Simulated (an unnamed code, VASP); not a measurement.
B2Ru in VASP and in the unnamed code

File INCAR:

```
SYSTEM = B2Ru
ALGO = Normal
EDIFF = 1E-7
EDIFFG = -0.01
ENCUT = 500
GGA = PE
GGA_COMPAT = .FALSE.
IBRION = 2
ISIF = 3
ISMEAR = 0
LASPH = .TRUE.
LCHARG = .FALSE.
LREAL = .FALSE.
LWAVE = .FALSE.
NELM = 120
NELMIN = 4
NSW = 100
PREC = Accurate
SIGMA = 0.1
```

The input KPOINTS:

```
k-points
0
G
  14 14 6
  0 0 0
```

The input POSCAR:

```
B2Ru
1.0
    2.8727659661      0.0000000000      0.0000000000
    0.0000000000      2.8727659661      0.0000000000
    0.0000000000      0.0000000000      7.0173929742
B Ru
4 2
Direct
    0.0000000000      0.5000000000      0.6477167666
    0.5000000000      0.0000000000      0.3522832334
    0.0000000000      0.0000000000      0.0000000000
    0.5000000000      0.5000000000      0.5000000000
    0.0000000000      0.5000000000      0.2446237224
    0.5000000000      0.0000000000      0.7553762776
```

Input for the unnamed code:

```yaml
crystal:
  lattice:
    - [2.8727659661, 0.0, 0.0]
    - [0.0, 2.8727659661, 0.0]
    - [0.0, 0.0, 7.0173929742]
  atoms:
    - { symbol: B, position: [0.0, 0.5, 0.6477167666] }
    - { symbol: B, position: [0.5, 0.0, 0.3522832334] }
    - { symbol: B, position: [0.0, 0.0, 0.0] }
    - { symbol: B, position: [0.5, 0.5, 0.5] }
    - { symbol: Ru, position: [0.0, 0.5, 0.2446237224] }
    - { symbol: Ru, position: [0.5, 0.0, 0.7553762776] }
basis:
  ecutwfc: 420
kpoints:
  mp_grid: { grid: [14, 14, 6] }
hamiltonian:
  xc: pbe
scf:
  occupations: { method: gaussian, width: 0.1 }
output:
  forces: true
  stress: true
  eigenvalues: true
  write_density: true
  write_potential: true
  elf: true
  volumetric_format: npy
relax:
  adjacent_minimum: "off"
  f_tol: 0.01
  max_steps: 80
  cell: { stress_tol: 0.05 }
```

Alike in both runs: task relaxation of cell and atoms; functional PBE; k mesh 14 × 14 × 6; occupations gaussian, width 0.1 eV; no spin polarisation.

|  | VASP | unnamed code |
| --- | --- | --- |
| version | VASP 6.6.1 | unnamed code |
| potentials or method | VASP PAW PBE potentials, release 64 (B, Ru_pv) | scalar-relativistic, plane waves, PAW |
| plane-wave cutoff (eV) | 500 | 420 |
| valence electrons in the cell | 40 | 44 |

The unnamed code gave:

- gap on the k mesh at the Fermi level, each at its own relaxed structure (eV): none
- relaxed volume (Å³/atom): 9.65
- relaxed length of the cell vector where the two differ most in proportion (Å): 7.015

Question: What did VASP give for the same quantities?

Answer: gap on the k mesh at the Fermi level, each at its own relaxed structure (eV): none; relaxed volume (Å³/atom): 9.66; relaxed length of the cell vector where the two differ most in proportion (Å): 7.016.

A gap of «none» marks a metal or a gap that the smearing closes. VASP's potentials hold 40 valence electrons a cell and the unnamed code's 44, so a difference there can come from the potentials and not from the codes.

Time and hardware:

|  | VASP | unnamed code |
| --- | --- | --- |
| wall time | not given | 182 s |
| run on | 1 core | 1 thread |
| processor | virtual AMD Turin | Intel Xeon at 2.5 GHz (Skylake/Cascade Lake) |
| launch command | `mpirun -np 1 vasp_std > vasp.out` | `dft run input.yaml --threads 1 --pin off --max-ram 2560MiB --backend cpu --events-out ev --progress --plain --runs-dir out` |

Each run was timed once on a shared host, so it is rough. The unnamed code's time covers its whole relaxation, of 4 steps. The unnamed code was a development build. These times show the scale of the cost.
